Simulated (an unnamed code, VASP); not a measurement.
# One calculation of SiTeS, two programs

```
Si Te S
1.0
     3.37284    0.00000    0.00000
     0.00000    3.37284    0.00000
     0.00000    0.00000    5.74366
Si Te S
1 1 1
Direct
  0.00000 0.00000 0.00000
  0.00000 0.00000 0.50000
  0.50000 0.50000 0.00000
```

Alike in both runs: functional PBE; k mesh 14 × 14 × 8; occupations gaussian, width 0.1 eV; no spin polarisation.

The unnamed code relaxed the structure, and its values are those at the end. VASP's run is a single point on that final structure, the one shown.

|  | VASP | unnamed code |
| --- | --- | --- |
| version | VASP 6.6.1 | unnamed code |
| potentials or method | VASP PAW PBE potentials, release 64 (Si, Te, S) | scalar-relativistic, plane waves, PAW |
| plane-wave cutoff (eV) | 520 | 420 |
| valence electrons in the cell | 16 | 26 |

```csv
,VASP,unnamed code,unnamed code less VASP
gap on the k mesh at the Fermi level (eV),none,none,-
pressure (GPa),-0.1,0.0,+0.08
```

A gap of «none» marks a metal or a gap that the smearing closes. VASP's potentials hold 16 valence electrons a cell and the unnamed code's 26, so a difference there can come from the potentials and not from the codes.

Spin-orbit coupling is off throughout.

Cost of the runs:

- unnamed code: 130 s of wall time on 1 thread of an Intel Xeon at 2.5 GHz (Skylake/Cascade Lake), started by `dft run input.yaml --threads 1 --pin off --max-ram 2560MiB --backend cpu --events-out ev --progress --plain --runs-dir out`.

Each time is that of a single run on a host shared with other jobs, which can slow it. The unnamed code's time covers its whole relaxation, of 5 steps. The unnamed code was a development build.
